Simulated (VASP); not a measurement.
# GeN (P-3m1) in VASP: single point with PBE

Aim: the single point of GeN with PBE.

All numbers are computed with VASP 6.6.1; they aren't measurements. Logs are shortened: lines on timing, memory, paths and dates and some standing lists are left out, and cuts for length are marked.

## (1) The cell of the first run

The structure is trigonal, space group P-3m1 (No. 164). The conventional cell has a = 3.092 Å, b = 3.092 Å, c = 7.307 Å, α = 90.00°, β = 90.00°, γ = 120.00°. Within 2.6 Å of Ge (site symmetry 3m) lie 3 N at 1.90 Å and 1 Ge at 2.54 Å. Within 2.5 Å of N (site symmetry 3m) lie 3 Ge at 1.90 Å.

## (2) Single point, PBE

File INCAR:

```
SYSTEM = GeN
  PREC = Accurate
  ENCUT = 600
  EDIFF = 1E-6
  ISMEAR = 0
  SIGMA = 0.2
  LREAL = .FALSE.
  LASPH = .TRUE.
  NELM = 120
  ALGO = Normal
  ISIF = 2
  LWAVE = .FALSE.
  LCHARG = .FALSE.
  GGA = PE
  NBANDS = 27
  GGA_COMPAT = .FALSE.
```

File KPOINTS:

```
Automatic mesh
0
G
  7 7 3
  0 0 0
```

File POSCAR:

```
GeN
1.0
    3.0916481370      0.0000000000      0.0000000000
   -1.5458240685      2.6774458262      0.0000000000
    0.0000000000      0.0000000000      7.3067989763
Ge N
2 2
Direct
    0.0000000000      0.0000000000      0.8263021058
    0.0000000000      0.0000000000      0.1736978942
    0.6666666667      0.3333333333      0.7384518837
    0.3333333333      0.6666666667      0.2615481163
```

Potentials or basis: VASP PAW PBE potentials, release 64 (Ge_d, N).

Started as:

```bash
$ cat potpaw_PBE.64/Ge_d/POTCAR potpaw_PBE.64/N/POTCAR > POTCAR
$ mpirun -np 1 vasp_std > vasp.out
```

OUTCAR:

```text
SYSTEM = GeN
   PREC = Accurate
   ENCUT = 600
   EDIFF = 1E-6
   ISMEAR = 0
   LREAL = .FALSE.
   LASPH = .TRUE.
   NELM = 120
   ISIF = 2
   GGA = PE

 ion  position               nearest neighbor table
   1  0.000  0.000  0.826-   3 1.90   3 1.90   3 1.90   2 2.54
   2  0.000  0.000  0.174-   4 1.90   4 1.90   4 1.90   1 2.54
   3  0.667  0.333  0.738-   1 1.90   1 1.90   1 1.90
   4  0.333  0.667  0.262-   2 1.90   2 1.90   2 1.90

  LATTYP: Found a hexagonal cell.
 ALAT       =     3.0916481370
 C/A-ratio  =     2.3633992785

  Lattice vectors:

 A1 = (   3.0916481370,   0.0000000000,   0.0000000000)
 A2 = (  -1.5458240685,   2.6774458262,   0.0000000000)
 A3 = (   0.0000000000,   0.0000000000,   7.3067989763)

Analysis of symmetry for initial positions (statically):
=====================================================================
 Subroutine PRICEL returns:
 Original cell was already a primitive cell.

 Routine SETGRP: Setting up the symmetry group for a
 hexagonal supercell.

 Subroutine GETGRP returns: Found 12 space group operations
 (whereof 12 operations were pure point group operations)
 out of a pool of 24 trial point group operations.

The static configuration has the point symmetry D_3d.

Analysis of symmetry for dynamics (positions and initial velocities):
=====================================================================
 Subroutine PRICEL returns:
 Original cell was already a primitive cell.

 Routine SETGRP: Setting up the symmetry group for a
 hexagonal supercell.

 Subroutine GETGRP returns: Found 12 space group operations
 (whereof 12 operations were pure point group operations)
 out of a pool of 24 trial point group operations.

The dynamic configuration has the point symmetry D_3d.

 Subroutine INISYM returns: Found 12 space group operations
 (whereof 12 operations are pure point group operations),
 and found     1 'primitive' translations

----------------------------------------------------------------------------------------

                                     Primitive cell

  volume of cell :      60.4836

  direct lattice vectors                    reciprocal lattice vectors
     3.091648137  0.000000000  0.000000000     0.323452073  0.186745142  0.000000000
    -1.545824068  2.677445826  0.000000000     0.000000000  0.373490283  0.000000000
     0.000000000  0.000000000  7.306798976     0.000000000  0.000000000  0.136858836

  length of vectors
     3.091648137  3.091648137  7.306798976     0.373490283  0.373490283  0.136858836

  position of ions in fractional coordinates (direct lattice)
     0.000000000  0.000000000  0.826302106
     0.000000000  0.000000000  0.173697894
     0.666666667  0.333333333  0.738451884
     0.333333333  0.666666667  0.261548116

  ion indices of the primitive-cell ions
   primitive index   ion index
                 1           1
                 2           2
                 3           3
                 4           4

----------------------------------------------------------------------------------------

 KPOINTS: Automatic mesh

Automatic generation of k-mesh.
 Grid dimensions read from file:
 generate k-points for:    7    7    3

 Generating k-lattice:

  Cartesian coordinates                     Fractional coordinates (reciprocal lattice)
     0.046207439  0.026677877  0.000000000     0.142857143  0.000000000  0.000000000
     0.000000000  0.053355755  0.000000000     0.000000000  0.142857143  0.000000000
     0.000000000  0.000000000  0.045619612     0.000000000  0.000000000  0.333333333

  Length of vectors
     0.053355755  0.053355755  0.045619612

  Shift w.r.t. Gamma in fractional coordinates (k-lattice)
     0.000000000  0.000000000  0.000000000

 Subroutine IBZKPT returns following result:
 ===========================================

 Found     20 irreducible k-points:

 Following reciprocal coordinates:
            Coordinates               Weight
  0.000000  0.000000  0.000000      1.000000
  0.142857 -0.000000  0.000000      6.000000
  0.285714  0.000000  0.000000      6.000000
  0.428571 -0.000000  0.000000      6.000000
  0.142857  0.142857  0.000000      6.000000
  0.285714  0.142857  0.000000     12.000000
[... 12 lines left out ...]
  0.428571  0.142857  0.333333     12.000000
  0.285714  0.285714  0.333333     12.000000
   k-points           NKPTS =     20   k-points in BZ     NKDIM =     20   number of bands    NBANDS=     27
   number of dos      NEDOS =    301   number of ions     NIONS =      4
   total plane-waves  NPLWV =  47040
   dimension x,y,z NGX =    28 NGY =   28 NGZ =   60
   dimension x,y,z NGXF=    56 NGYF=   56 NGZF=  120
   ions per type =               2   2
   NGX,Y,Z   is equivalent  to a cutoff of  15.06, 15.06, 13.65 a.u.
   NGXF,Y,Z  is equivalent  to a cutoff of  30.11, 30.11, 27.30 a.u.
 SYSTEM =  GeN
   PREC   = accura    normal or accurate (medium, high low for compatibility)
   ISTART =      0    job   : 0-new  1-cont  2-samecut
   ICHARG =      2    charge: 1-file 2-atom 10-const
   ISPIN  =      1    spin polarized calculation?
   LNONCOLLINEAR =      F non collinear calculations
   LSORBIT =      F    spin-orbit coupling
   LASPH  =      T    aspherical Exc in radial PAW
   ENCUT  =  600.0 eV  44.10 Ry    6.64 a.u.   6.17  6.17 14.59*2*pi/ulx,y,z
   NELM   =    120;   NELMIN=  2; NELMDL= -5     # of ELM steps
   EDIFF  = 0.1E-05   stopping-criterion for ELM
   LREAL  =      F    real-space projection
   EDIFFG = 0.1E-04   stopping-criterion for IOM
   NSW    =      0    number of steps for IOM
   IBRION =     -1    ionic relax: 0-MD 1-quasi-New 2-CG
   NFREE  =      0    steps in history (QN), initial steepest desc. (CG)
   ISIF   =      2    stress and relaxation
   ISYM   =      2    0-nonsym 1-usesym 2-fastsym
   POTIM  = 0.5000    time-step for ionic-motion
   TEBEG  =    0.0;   TEEND  =   0.0 temperature during run
   PSTRESS=    0.0 pullay stress
   NELECT =      38.0000    total number of electrons
   NUPDOWN=      -1.0000    fix difference up-down
   EMIN   =  10.00;   EMAX   =-10.00  energy-range for DOS
   EFERMI =   0.00;   METHOD = LEGACY
   ISMEAR =     0;   SIGMA  =   0.20  broadening in eV -4-tet -1-fermi 0-gaus
   EFERMI_NEDOS =   21; number of points for ismear=-14 and -15
   IALGO  =     38    algorithm
   IMIX   =      4    mixing-type and parameters
     AMIX     =   0.40;   BMIX     =  1.00
     AMIX_MAG =   1.60;   BMIX_MAG =  1.00
  volume/ion in A,a.u.               =      15.12       102.04
  Fermi-wavevector in a.u.,A,eV,Ry     =   1.402136  2.649652 26.748845  1.965985
  Thomas-Fermi vector in A             =   2.524928
   LORBIT       =      0    0 simple, 1 ext, 2 COOP (PROOUT), +10 PAW based schemes
   GGA     = PE    functional components
   LHFCALC =     F    Hartree Fock is set to
   AEXX    =    0.0000 exact exchange contribution
   IVDW    =     0    specifies the selected vdW correction
   LEPSILON=     F    determine dielectric tensor
   LRPA    =     F    only Hartree local field effects (RPA)
 non-spin polarized calculation
 Gauss-broadening in eV      SIGMA  =   0.20
  energy-cutoff  :      600.00
  volume of cell :       60.48
 maximum number of plane-waves:      2039
 NGX is ok and might be reduce to    28

 number of electron      38.0000001 magnetization

 Free energy of the ion-electron system (eV)
  ---------------------------------------------------
  ext. energy  EPLUGINS =         0.00000000
  ---------------------------------------------------
  free energy    TOTEN  =       -25.08035336 eV

  energy without entropy =      -25.08033381  energy(sigma->0) =      -25.08034359

 E-fermi :   4.7910     XC(G=0): -10.0386

 val. band max:        4.2669022790   @ k =   0.1429  -0.0000   0.3333
 cond. band min:       5.2443961795   @ k =   0.0000   0.0000   0.3333
 fundamental gap:      0.9774939004
 Fermi energy:         4.7910183113

 k-point     1 :       0.0000    0.0000    0.0000
  band No.  band energies     occupation
      1     -20.6115      2.00000
      2     -20.5551      2.00000
      3     -20.5551      2.00000
      4     -20.5530      2.00000
      5     -20.5530      2.00000
      6     -20.4587      2.00000
[... 19 lines left out ...]
     26      12.3762      0.00000
     27      12.3762      0.00000

 k-point     2 :       0.1429   -0.0000    0.0000
  band No.  band energies     occupation
      1     -20.6096      2.00000
      2     -20.5733      2.00000
      3     -20.5536      2.00000
      4     -20.5392      2.00000
      5     -20.5377      2.00000
      6     -20.4626      2.00000
[... 19 lines left out ...]
     26      12.6243      0.00000
     27      13.1216      0.00000

 k-point     3 :       0.2857    0.0000    0.0000
  band No.  band energies     occupation
      1     -20.6250      2.00000
      2     -20.6086      2.00000
      3     -20.5366      2.00000
      4     -20.5137      2.00000
      5     -20.5008      2.00000
      6     -20.4813      2.00000
[... 19 lines left out ...]
     26      13.3357      0.00000
     27      14.4218      0.00000

 k-point     4 :       0.4286   -0.0000    0.0000
  band No.  band energies     occupation
      1     -20.6445      2.00000
      2     -20.6355      2.00000
      3     -20.5173      2.00000
      4     -20.5031      2.00000
      5     -20.4959      2.00000
      6     -20.4738      2.00000
[... 19 lines left out ...]
     26      13.7631      0.00000
     27      14.9525      0.00000
[... 396 lines left out ...]
      4     -20.5091      2.00000
      5     -20.4929      2.00000
      6     -20.4769      2.00000
[... 19 lines left out ...]
     26      13.8984      0.00000
     27      14.7334      0.00000

 k-point    19 :       0.4286    0.1429    0.3333
  band No.  band energies     occupation
      1     -20.6322      2.00000
      2     -20.6285      2.00000
      3     -20.5202      2.00000
      4     -20.5049      2.00000
      5     -20.4953      2.00000
      6     -20.4748      2.00000
[... 19 lines left out ...]
     26      14.3036      0.00000
     27      14.7282      0.00000

 k-point    20 :       0.2857    0.2857    0.3333
  band No.  band energies     occupation
      1     -20.6154      2.00000
      2     -20.6112      2.00000
      3     -20.5279      2.00000
      4     -20.5107      2.00000
      5     -20.5002      2.00000
      6     -20.4657      2.00000
[... 19 lines left out ...]
     26      14.0573      0.00000
     27      14.7856      0.00000

------------------------ aborting loop because EDIFF is reached ----------------------------------------

  FORCE on cell =-STRESS in cart. coord.  units (eV):
  Direction    XX          YY          ZZ          XY          YZ          ZX
  --------------------------------------------------------------------------------------
  -------------------------------------------------------------------------------------
  Total       -0.1637471     -0.1637471      0.0841502     -0.0000000      0.0000000      0.0000000
  in kB       -4.3375667     -4.3375667      2.2290902     -0.0000000      0.0000000      0.0000000
  external PRESSURE =      -2.1486811 kB  Pullay stress =       0.0000000 kB

 VOLUME and BASIS-vectors are now :
 -----------------------------------------------------------------------------
  energy-cutoff  :      600.00
  volume of cell :       60.48
      direct lattice vectors                 reciprocal lattice vectors
     3.091648137  0.000000000  0.000000000     0.323452073  0.186745142  0.000000000
    -1.545824068  2.677445826  0.000000000     0.000000000  0.373490283  0.000000000
     0.000000000  0.000000000  7.306798976     0.000000000  0.000000000  0.136858836

 POSITION                                       TOTAL-FORCE (eV/Angst)
 -----------------------------------------------------------------------------------
      0.00000      0.00000      6.03762         0.000000     -0.000000     -0.017550
      0.00000      0.00000      1.26918        -0.000000     -0.000000      0.017550
      1.54582      0.89248      5.39572        -0.000000      0.000000      0.009771
     -0.00000      1.78496      1.91108         0.000000     -0.000000     -0.009771
 -----------------------------------------------------------------------------------
    total drift:                               -0.000000      0.000000      0.000000

  FREE ENERGIE OF THE ION-ELECTRON SYSTEM (eV)
  ---------------------------------------------------
  free  energy   TOTEN  =       -25.0803533611 eV

  energy  without entropy=      -25.0803338115  energy(sigma->0) =      -25.08034359
```

Wall time 67 s (1 thread of Intel Xeon 8481C, shared host); peak memory 0.21 GiB.

Results:

```yaml
Free_energy: -25.0804 eV
Pressure: -0.2 GPa
Largest_force: 0.018 eV/Å
Band_gap_on_the_k_mesh: 0.98 eV (least direct gap 1.36 eV)
```

Forces on the atoms (eV/Å):
```
Ge   0.000  0.000 -0.018
Ge   0.000  0.000  0.018
N    0.000  0.000  0.010
N    0.000  0.000 -0.010
```

Stress tensor (GPa, compression positive):
```
-0.43  0.00  0.00
 0.00 -0.43  0.00
 0.00  0.00  0.22
```
